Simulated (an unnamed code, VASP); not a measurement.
## Li27H26Cl in VASP and in the unnamed code

```xyz
54
Lattice="0.0000 6.0259 6.0259 6.0259 0.0000 6.0259 6.0259 6.0259 0.0000" Properties=species:S:1:pos:R:3 pbc="T T T"
Li    0.0000    0.0000    0.0000
Li    2.0086    2.0086    0.0000
Li    4.0172    4.0172    0.0000
Li    2.0086    0.0000    2.0086
Li    4.0172    2.0086    2.0086
Li    6.0259    4.0172    2.0086
Li    4.0172    0.0000    4.0172
Li    6.0259    2.0086    4.0172
Li    8.0345    4.0172    4.0172
Li    0.0000    2.0086    2.0086
Li    2.0086    4.0172    2.0086
Li    4.0172    6.0259    2.0086
Li    2.0086    2.0086    4.0172
Li    4.0172    4.0172    4.0172
Li    6.0259    6.0259    4.0172
Li    4.0172    2.0086    6.0259
Li    6.0259    4.0172    6.0259
Li    8.0345    6.0259    6.0259
Li    0.0000    4.0172    4.0172
Li    2.0086    6.0259    4.0172
Li    4.0172    8.0345    4.0172
Li    2.0086    4.0172    6.0259
Li    4.0172    6.0259    6.0259
Li    6.0259    8.0345    6.0259
Li    4.0172    4.0172    8.0345
Li    6.0259    6.0259    8.0345
Li    8.0345    8.0345    8.0345
Cl    2.0086    2.0086    2.0086
H     4.0172    4.0172    2.0086
H     6.0259    6.0259    2.0086
H     4.0172    2.0086    4.0172
H     6.0259    4.0172    4.0172
H     8.0345    6.0259    4.0172
H     6.0259    2.0086    6.0259
H     8.0345    4.0172    6.0259
H    10.0431    6.0259    6.0259
H     2.0086    4.0172    4.0172
H     4.0172    6.0259    4.0172
H     6.0259    8.0345    4.0172
H     4.0172    4.0172    6.0259
H     6.0259    6.0259    6.0259
H     8.0345    8.0345    6.0259
H     6.0259    4.0172    8.0345
H     8.0345    6.0259    8.0345
H    10.0431    8.0345    8.0345
H     2.0086    6.0259    6.0259
H     4.0172    8.0345    6.0259
H     6.0259   10.0431    6.0259
H     4.0172    6.0259    8.0345
H     6.0259    8.0345    8.0345
H     8.0345   10.0431    8.0345
H     6.0259    6.0259   10.0431
H     8.0345    8.0345   10.0431
H    10.0431   10.0431   10.0431
```

Alike in both runs: task relaxation of the atoms; functional PBE; k mesh 3 × 3 × 3; occupations fermi-dirac, width 0.01 eV; no spin polarisation.

|  | VASP | unnamed code |
| --- | --- | --- |
| version | VASP 6.6.1 | unnamed code |
| potentials or method | VASP PAW PBE potentials, release 64 (Li_sv, Cl, H) | plane-wave PAW, scalar-relativistic |
| plane-wave cutoff (eV) | 520 | 420 |
| valence electrons in the cell | 114 | 114 |

VASP gave:

| Property | Result |
| --- | --- |
| gap on the k mesh at the Fermi level, each at its own relaxed structure (eV) | 3.53 |

Which values does the unnamed code return?

gap on the k mesh at the Fermi level, each at its own relaxed structure (eV): 3.54.

The unnamed code's warnings: stress scf threshold loose.

Noted on VASP's run: the cutoff is under 1.25 times that of the potentials, so the pressure is a little rough.

Cost of the runs:

- unnamed code: 24 s of wall time on 1 thread of an AMD EPYC 9R45 (Zen 5), started by `dft run input.yaml --threads 1 --pin off --max-ram 2560MiB --backend cpu --events-out ev --progress --plain --runs-dir out`.

Each time is that of a single run on a shared host, so it is rough. The unnamed code's time covers its whole relaxation, of 4 steps. The unnamed code was a development build. These times show the scale of the cost.
